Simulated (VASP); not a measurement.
# CoSn (P6/mmm) in VASP: a series of runs

The runs below take CoSn through single point, with PBE.

Everything below comes from runs of VASP 6.6.1. Logs are shortened: lines on timing, memory, paths and dates and some standing lists are left out, and cuts for length are marked.

### 1 The cell of the first run

The structure is hexagonal, space group P6/mmm (No. 191). The conventional cell has a = 5.297 Å, b = 5.297 Å, c = 4.251 Å, α = 90.00°, β = 90.00°, γ = 120.00°. Within 3.5 Å of Co (site symmetry mmm) lie 6 Sn at 2.62 to 2.65 Å and 4 Co at 2.65 Å. Within 3.5 Å of Sn (site symmetry -6m2) lie 6 Co at 2.62 Å and 3 Sn at 3.06 Å. Sn (site symmetry 6/mmm) has 6 Co at 2.65 Å within 3.5 Å.

### 2 Single point, PBE (strain +0.0050 x Voigt [0, 0, 1, 0, 0, 0])

File INCAR:

```
PREC     = Accurate       # precision mode
ENCUT    = 520            # plane-wave cutoff, eV
EDIFF    = 1E-6           # SCF threshold, eV
ISMEAR   = 0              # smearing method
SIGMA    = 0.15           # smearing width, eV
LREAL    = False          # projectors in reciprocal space
LASPH    = True           # aspherical terms in the spheres
NELM     = 60             # most SCF steps
ALGO     = Fast           # electronic algorithm
ISIF     = 2              # what is computed and relaxed
LWAVE    = False          # write WAVECAR
LCHARG   = False          # write CHGCAR
GGA      = PE             # functional
NBANDS   = 44             # bands
```

File KPOINTS:

```
Automatic mesh
0
Gamma
  12 12 12
```

File POSCAR:

```
CoSn
1.0
    5.2965850026      0.0000000000      0.0000000000
   -2.6482925013      4.5869771655      0.0000000000
    0.0000000000      0.0000000000      4.2514391123
Co Sn
3 3
Direct
    0.0000000000      0.5000000000      0.0000000000
    0.5000000000      0.5000000000      0.0000000000
    0.5000000000      0.0000000000      0.0000000000
    0.6666666667      0.3333333333      0.5000000000
    0.3333333333      0.6666666667      0.5000000000
    0.0000000000      0.0000000000      0.0000000000
```

Potentials or basis: VASP PAW PBE potentials, release 64 (Co, Sn_d).

Launch:

```bash
$ cat potpaw_PBE.64/Co/POTCAR potpaw_PBE.64/Sn_d/POTCAR > POTCAR
$ mpirun -np 1 vasp_std > vasp.out
```

OUTCAR:

```text
PREC = Accurate
   ENCUT = 520
   EDIFF = 1E-6
   ISMEAR = 0
   LREAL = False
   LASPH = True
   NELM = 60
   ISIF = 2
   GGA = PE

 ion  position               nearest neighbor table
   1  0.000  0.500  0.000-   4 2.62   5 2.62   4 2.62   5 2.62   3 2.65   6 2.65   6 2.65   3 2.65
                             2 2.65   2 2.65
   2  0.500  0.500  0.000-   4 2.62   5 2.62   4 2.62   5 2.62   3 2.65   6 2.65   3 2.65   6 2.65
                             1 2.65   1 2.65
   3  0.500  0.000  0.000-   4 2.62   5 2.62   4 2.62   5 2.62   1 2.65   2 2.65   2 2.65   1 2.65
                             6 2.65   6 2.65
   4  0.667  0.333  0.500-   3 2.62   3 2.62   1 2.62   1 2.62   2 2.62   2 2.62   5 3.06   5 3.06
                             5 3.06   6 3.72   6 3.72   6 3.72   6 3.72   6 3.72   6 3.72
   5  0.333  0.667  0.500-   3 2.62   3 2.62   1 2.62   1 2.62   2 2.62   2 2.62   4 3.06   4 3.06
                             4 3.06   6 3.72   6 3.72   6 3.72   6 3.72   6 3.72   6 3.72
   6  0.000  0.000  0.000-   1 2.65   2 2.65   1 2.65   2 2.65   3 2.65   3 2.65   5 3.72   4 3.72
                             5 3.72   4 3.72   4 3.72   4 3.72   5 3.72   5 3.72   4 3.72   5 3.72

  LATTYP: Found a hexagonal cell.
 ALAT       =     5.2965850026
 C/A-ratio  =     0.8026755183

  Lattice vectors:

 A1 = (   5.2965850026,   0.0000000000,   0.0000000000)
 A2 = (  -2.6482925013,   4.5869771655,   0.0000000000)
 A3 = (   0.0000000000,   0.0000000000,   4.2514391123)

Analysis of symmetry for initial positions (statically):
=====================================================================
 Subroutine PRICEL returns:
 Original cell was already a primitive cell.

 Routine SETGRP: Setting up the symmetry group for a
 hexagonal supercell.

 Subroutine GETGRP returns: Found 24 space group operations
 (whereof 24 operations were pure point group operations)
 out of a pool of 24 trial point group operations.

The static configuration has the point symmetry D_6h.

Analysis of symmetry for dynamics (positions and initial velocities):
=====================================================================
 Subroutine PRICEL returns:
 Original cell was already a primitive cell.

 Routine SETGRP: Setting up the symmetry group for a
 hexagonal supercell.

 Subroutine GETGRP returns: Found 24 space group operations
 (whereof 24 operations were pure point group operations)
 out of a pool of 24 trial point group operations.

The dynamic configuration has the point symmetry D_6h.

 Subroutine INISYM returns: Found 24 space group operations
 (whereof 24 operations are pure point group operations),
 and found     1 'primitive' translations

----------------------------------------------------------------------------------------

                                     Primitive cell

  volume of cell :     103.2901

  direct lattice vectors                    reciprocal lattice vectors
     5.296585003  0.000000000  0.000000000     0.188800897  0.109004249  0.000000000
    -2.648292501  4.586977165  0.000000000     0.000000000  0.218008498  0.000000000
     0.000000000  0.000000000  4.251439112     0.000000000  0.000000000  0.235214471

  length of vectors
     5.296585003  5.296585003  4.251439112     0.218008498  0.218008498  0.235214471

  position of ions in fractional coordinates (direct lattice)
     1.000000000  0.500000000  0.000000000
     0.500000000  0.500000000  0.000000000
     0.500000000  0.000000000  0.000000000
     0.666666667  0.333333333  0.500000000
     0.333333333  0.666666667  0.500000000
     0.000000000  0.000000000  0.000000000

  ion indices of the primitive-cell ions
   primitive index   ion index
                 1           1
                 2           2
                 3           3
                 4           4
                 5           5
                 6           6

----------------------------------------------------------------------------------------

 KPOINTS: Automatic mesh

Automatic generation of k-mesh.
 Grid dimensions read from file:
 generate k-points for:   12   12   12

 Generating k-lattice:

  Cartesian coordinates                     Fractional coordinates (reciprocal lattice)
     0.015733408  0.009083687  0.000000000     0.083333333 -0.000000000  0.000000000
     0.000000000  0.018167375  0.000000000     0.000000000  0.083333333  0.000000000
     0.000000000  0.000000000  0.019601206     0.000000000  0.000000000  0.083333333

  Length of vectors
     0.018167375  0.018167375  0.019601206

  Shift w.r.t. Gamma in fractional coordinates (k-lattice)
     0.000000000  0.000000000  0.000000000

 Subroutine IBZKPT returns following result:
 ===========================================

 Found    133 irreducible k-points:

 Following reciprocal coordinates:
            Coordinates               Weight
  0.000000  0.000000  0.000000      1.000000
  0.083333  0.000000  0.000000      6.000000
  0.166667  0.000000  0.000000      6.000000
[... 48 lines left out ...]
  Thomas-Fermi vector in A             =   2.550878
   LORBIT       =      0    0 simple, 1 ext, 2 COOP (PROOUT), +10 PAW based schemes
   GGA     = PE    functional components
   LHFCALC =     F    Hartree Fock is set to
   AEXX    =    0.0000 exact exchange contribution
   IVDW    =     0    specifies the selected vdW correction
   LEPSILON=     F    determine dielectric tensor
   LRPA    =     F    only Hartree local field effects (RPA)
 non-spin polarized calculation
 RMM-DIIS sequential band-by-band and
 Gauss-broadening in eV      SIGMA  =   0.15
  energy-cutoff  :      520.00
  volume of cell :      103.29
 maximum number of plane-waves:      2814
 NGX is ok and might be reduce to    40
   NGX = 19   NGY = 19   NGZ = 15

 number of electron      69.0000019 magnetization

 Free energy of the ion-electron system (eV)
  ---------------------------------------------------
  ext. energy  EPLUGINS =         0.00000000
  ---------------------------------------------------
  free energy    TOTEN  =       -33.25916967 eV

  energy without entropy =      -33.21723927  energy(sigma->0) =      -33.23820447

 E-fermi :   9.7027     XC(G=0): -11.6784

 val. band max:        9.7018584713   @ k =   0.4167   0.1667   0.3333
 cond. band min:       9.7030123067   @ k =   0.2500   0.0000   0.0000
 fundamental gap:      0.0011538354
 Fermi energy:         9.7027161997

 k-point     1 :       0.0000    0.0000    0.0000
  band No.  band energies     occupation
      1     -11.8186      2.00000
      2     -11.7074      2.00000
      3     -11.7074      2.00000
      4     -11.6881      2.00000
      5     -11.6881      2.00000
      6     -11.5855      2.00000
[... 36 lines left out ...]
     43      15.4784      0.00000
     44      16.1906      0.00000

 k-point     2 :       0.0833    0.0000    0.0000
  band No.  band energies     occupation
      1     -11.8181      2.00000
      2     -11.7080      2.00000
      3     -11.7075      2.00000
      4     -11.6939      2.00000
      5     -11.6912      2.00000
      6     -11.5969      2.00000
[... 36 lines left out ...]
     43      15.3476      0.00000
     44      15.4077      0.00000

 k-point     3 :       0.1667    0.0000    0.0000
  band No.  band energies     occupation
      1     -11.8167      2.00000
      2     -11.7094      2.00000
      3     -11.7075      2.00000
      4     -11.7073      2.00000
      5     -11.6998      2.00000
      6     -11.6075      2.00000
[... 36 lines left out ...]
     43      14.6858      0.00000
     44      15.1472      0.00000

 k-point     4 :       0.2500    0.0000    0.0000
  band No.  band energies     occupation
      1     -11.8149      2.00000
      2     -11.7227      2.00000
      3     -11.7114      2.00000
      4     -11.7114      2.00000
      5     -11.7063      2.00000
      6     -11.6130      2.00000
[... 882 lines left out ...]
     43      14.4359      0.00000
     44      15.9659      0.00000

 k-point    23 :       0.2500    0.0000    0.0833
  band No.  band energies     occupation
      1     -11.8140      2.00000
      2     -11.7255      2.00000
      3     -11.7154      2.00000
      4     -11.7083      2.00000
      5     -11.7022      2.00000
      6     -11.6121      2.00000
[... 36 lines left out ...]
     43      14.2369      0.00000
     44      15.7352      0.00000

 k-point    24 :       0.3333    0.0000    0.0833
  band No.  band energies     occupation
      1     -11.8123      2.00000
      2     -11.7375      2.00000
      3     -11.7235      2.00000
      4     -11.7109      2.00000
      5     -11.7032      2.00000
      6     -11.6143      2.00000
[... 36 lines left out ...]
     43      14.1749      0.00000
     44      15.5169      0.00000

 [... further k-points ...]

------------------------ aborting loop because EDIFF is reached ----------------------------------------

  FORCE on cell =-STRESS in cart. coord.  units (eV):
  Direction    XX          YY          ZZ          XY          YZ          ZX
  --------------------------------------------------------------------------------------
  -------------------------------------------------------------------------------------
  Total       -0.2740459     -0.2740459     -0.7290923      0.0000000      0.0000000     -0.0000000
  in kB       -4.2508465     -4.2508465    -11.3092706      0.0000000      0.0000000     -0.0000000
  external PRESSURE =      -6.6036545 kB  Pullay stress =       0.0000000 kB

 VOLUME and BASIS-vectors are now :
 -----------------------------------------------------------------------------
  energy-cutoff  :      520.00
  volume of cell :      103.29
      direct lattice vectors                 reciprocal lattice vectors
     5.296585003  0.000000000  0.000000000     0.188800897  0.109004249  0.000000000
    -2.648292501  4.586977165  0.000000000     0.000000000  0.218008498  0.000000000
     0.000000000  0.000000000  4.251439112     0.000000000  0.000000000  0.235214471

 POSITION                                       TOTAL-FORCE (eV/Angst)
 -----------------------------------------------------------------------------------
     -1.32415      2.29349      0.00000        -0.000000     -0.000000      0.000000
      1.32415      2.29349      0.00000         0.000000     -0.000000      0.000000
      2.64829      0.00000      0.00000        -0.000000     -0.000000      0.000000
      2.64829      1.52899      2.12572         0.000000     -0.000000      0.000000
     -0.00000      3.05798      2.12572        -0.000000      0.000000     -0.000000
      0.00000      0.00000      0.00000        -0.000000     -0.000000      0.000000
 -----------------------------------------------------------------------------------
    total drift:                               -0.000000      0.000000     -0.000000

  FREE ENERGIE OF THE ION-ELECTRON SYSTEM (eV)
  ---------------------------------------------------
  free  energy   TOTEN  =       -33.2591696659 eV

  energy  without entropy=      -33.2172392715  energy(sigma->0) =      -33.23820447
```

Run time: 7.2 min. Hardware: 1 thread of Intel Xeon 6975P-C (Granite Rapids), shared host; peak memory 0.57 GiB.

Results:

* Free energy: -33.2592 eV
* Pressure: -0.7 GPa
* Band gap on the k mesh: zero (an odd number of electrons rules out a gap without spin polarisation)

Caveat: the cell differs from its parent crystal (strain +0.0050 x Voigt [0, 0, 1, 0, 0, 0]); spin-orbit coupling is left out, which moves the levels of the heavy elements; the run has no spin polarisation. Spin polarisation is off, so any magnetic state and its effect on volume and gap are missing.

### 3 Single point, PBE (strain +0.0150 x Voigt [0, 0, 1, 0, 0, 0])

File INCAR:

```
PREC = Accurate
ENCUT = 520
EDIFF = 1E-6
ISMEAR = 0
SIGMA = 0.15
LREAL = F
LASPH = T
NELM = 60
ALGO = Fast
ISIF = 2
LWAVE = F
LCHARG = T
GGA = PE
LELF = T
LVHAR = T
NBANDS = 44
```

File KPOINTS:

```
regular mesh
0
Gamma
  12 12 12
```

Edit POSCAR of step 2 so:

```diff
@@ -4,3 +4,3 @@
    -2.6482925013      4.5869771655      0.0000000000
-    0.0000000000      0.0000000000      4.2514391123
+    0.0000000000      0.0000000000      4.2937419890
 Co Sn
```

Potentials or basis: VASP PAW PBE potentials, release 64 (Co, Sn_d).

Launch:

```bash
$ cat potpaw_PBE.64/Co/POTCAR potpaw_PBE.64/Sn_d/POTCAR > POTCAR
$ mpirun -np 1 vasp_std > vasp.out
```

Wall time 6.2 min (1 thread of Intel Xeon 6975P-C (Granite Rapids), shared host); peak memory 0.57 GiB.

Results (log left out):

```yaml
Free_energy: -33.2446 eV
Pressure: -1.8 GPa
Band_gap_on_the_k_mesh: zero (an odd number of electrons rules out a gap without spin polarisation)
```

Stress tensor (GPa, compression positive):
```
-1.00  0.00  0.00
 0.00 -1.00  0.00
 0.00  0.00 -3.44
```

Levels at points of the mesh, in eV from the Fermi level:
```tsv
k point	band 30	band 31	band 32	band 33	band 34	band 35	band 36	band 37	band 38	band 39
(0.00, 0.00, 0.00)	-0.43	-0.42	-0.42	-0.37	-0.37	0.51	0.56	1.31	1.31	2.75
(0.50, 0.00, 0.00)	-0.91	-0.63	-0.40	-0.39	0.71	0.92	1.56	1.68	2.25	3.18
(0.00, 0.00, 0.50)	-0.91	-0.91	-0.48	-0.44	-0.44	-0.39	-0.39	-0.07	0.51	1.06
(0.50, 0.00, 0.50)	-1.17	-0.92	-0.69	-0.45	-0.44	-0.38	-0.14	0.44	1.23	3.84
```

Caveat: the cell differs from its parent crystal (strain +0.0150 x Voigt [0, 0, 1, 0, 0, 0]); spin-orbit coupling is left out, which moves the levels of the heavy elements; the run has no spin polarisation. Spin polarisation is off, so any magnetic state and its effect on volume and gap are missing.

### 4 Single point, PBE (strain -0.0200 x Voigt [0, 0, 1, 0, 0, 0])

File INCAR:

```
PREC = Accurate ; ENCUT = 520
EDIFF = 1E-7 ; ISMEAR = 0
SIGMA = 0.15 ; LREAL = F
LASPH = T ; NELM = 80
ALGO = Fast ; ISIF = 2
LWAVE = F ; LCHARG = F
GGA = PE ; NBANDS = 44
```

File KPOINTS:

```
Automatic mesh
0
Gamma
  12 12 12
```

Edit POSCAR of step 3 so:

```diff
@@ -4,3 +4,3 @@
    -2.6482925013      4.5869771655      0.0000000000
-    0.0000000000      0.0000000000      4.2937419890
+    0.0000000000      0.0000000000      4.1456819204
 Co Sn
```

Launch:

```bash
$ cat potpaw_PBE.64/Co/POTCAR potpaw_PBE.64/Sn_d/POTCAR > POTCAR
$ mpirun -np 1 vasp_std > vasp.out
```

Run time: 9.5 min. Hardware: 1 thread of AMD EPYC 7R13 (Zen 3), shared host; peak memory 0.52 GiB.

Results (log left out):

| Quantity | Value |
| --- | --- |
| Free energy | -33.2246 eV |
| Pressure | 2.7 GPa |
| Band gap on the k mesh | zero (an odd number of electrons rules out a gap without spin polarisation) |

Stress tensor (GPa, compression positive):
```
1.30 0.00 0.00
0.00 1.30 0.00
0.00 0.00 5.55
```

Levels at points of the mesh, in eV from the Fermi level:
```csv
k point,band 32,band 33,band 34,band 35,band 36,band 37
"(0.00, 0.00, 0.00)",-0.50,-0.48,-0.48,0.43,0.55,1.34
"(0.50, 0.00, 0.00)",-0.49,-0.49,0.65,1.09,1.68,1.87
"(0.00, 0.00, 0.50)",-0.58,-0.58,-0.57,-0.46,-0.46,-0.24
"(0.50, 0.00, 0.50)",-0.72,-0.57,-0.47,-0.46,-0.20,0.38
```

Caveat: the cell differs from its parent crystal (strain -0.0200 x Voigt [0, 0, 1, 0, 0, 0]); spin-orbit coupling is left out, which moves the levels of the heavy elements; the run has no spin polarisation. Spin polarisation is off, so any magnetic state and its effect on volume and gap are missing.

### 5 Single point, PBE (strain -0.0100 x Voigt [0, 0, 1, 0, 0, 0])

File INCAR:

```
  PREC = Accurate
  ENCUT = 520
  EDIFF = 1E-6
  ISMEAR = 0
  SIGMA = 0.15
  LREAL = F
  LASPH = T
  NELM = 60
  ALGO = Fast
  ISIF = 2
  LWAVE = F
  LCHARG = F
  GGA = PE
  NBANDS = 44
```

KPOINTS is that of step 4.

Edit POSCAR of step 4 so:

```diff
@@ -4,3 +4,3 @@
    -2.6482925013      4.5869771655      0.0000000000
-    0.0000000000      0.0000000000      4.1456819204
+    0.0000000000      0.0000000000      4.1879847972
 Co Sn
```

Launch:

```bash
$ cat potpaw_PBE.64/Co/POTCAR potpaw_PBE.64/Sn_d/POTCAR > POTCAR
$ mpirun -np 1 vasp_std > vasp.out
```

Run time: 8.2 min. Hardware: 1 thread of AMD EPYC 7R13 (Zen 3), shared host; peak memory 0.53 GiB.

It converged, with:

```
Free energy            : -33.2514 eV
Pressure               : 1.3 GPa
Band gap on the k mesh : zero (an odd number of electrons rules out a gap without spin polarisation)
```

Stress tensor (GPa, compression positive):
```
0.54 0.00 0.00
0.00 0.54 0.00
0.00 0.00 2.69
```

Levels at points of the mesh, in eV from the Fermi level:
| k point | band 32 | band 33 | band 34 | band 35 | band 36 | band 37 |
| --- | --- | --- | --- | --- | --- | --- |
| (0.00, 0.00, 0.00) | -0.48 | -0.45 | -0.45 | 0.46 | 0.56 | 1.34 |
| (0.50, 0.00, 0.00) | -0.46 | -0.46 | 0.67 | 1.04 | 1.65 | 1.82 |
| (0.00, 0.00, 0.50) | -0.54 | -0.54 | -0.54 | -0.44 | -0.44 | -0.19 |
| (0.50, 0.00, 0.50) | -0.71 | -0.54 | -0.45 | -0.44 | -0.18 | 0.40 |

Caveat: the cell differs from its parent crystal (strain -0.0100 x Voigt [0, 0, 1, 0, 0, 0]); spin-orbit coupling is left out, which moves the levels of the heavy elements; the run has no spin polarisation. Spin polarisation is off, so any magnetic state and its effect on volume and gap are missing.

### 6 Summary

| cell | further INCAR settings | gap on the mesh (eV) | pressure (GPa) |
| --- | --- | --- | --- |
| a = 5.297, b = 5.297, c = 4.251 Å, angles 90.0, 90.0, 120.0°, 6 atoms | ALGO = Fast; EDIFF = 1e-06; NBANDS = 44 | none | -0.7 |
| a = 5.297, b = 5.297, c = 4.294 Å, angles 90.0, 90.0, 120.0°, 6 atoms | ALGO = Fast; EDIFF = 1e-06; NBANDS = 44 | none | -1.8 |
| a = 5.297, b = 5.297, c = 4.146 Å, angles 90.0, 90.0, 120.0°, 6 atoms | ALGO = Fast; EDIFF = 1e-07; NBANDS = 44 | none | 2.7 |
| a = 5.297, b = 5.297, c = 4.188 Å, angles 90.0, 90.0, 120.0°, 6 atoms | ALGO = Fast; EDIFF = 1e-06; NBANDS = 44 | none | 1.3 |

Alike in all rows: task single point; level PBE; potentials or basis VASP PAW PBE potentials, release 64 (Co, Sn_d); no spin polarisation; k mesh 12 × 12 × 12; cutoff (eV) 520; smearing gaussian 0.15 eV.

Caveats: spin-orbit coupling is left out, which moves the levels of the heavy elements; the run has no spin polarisation.

Total energies depend on the potentials used, so only differences within one code and one set of settings carry meaning.
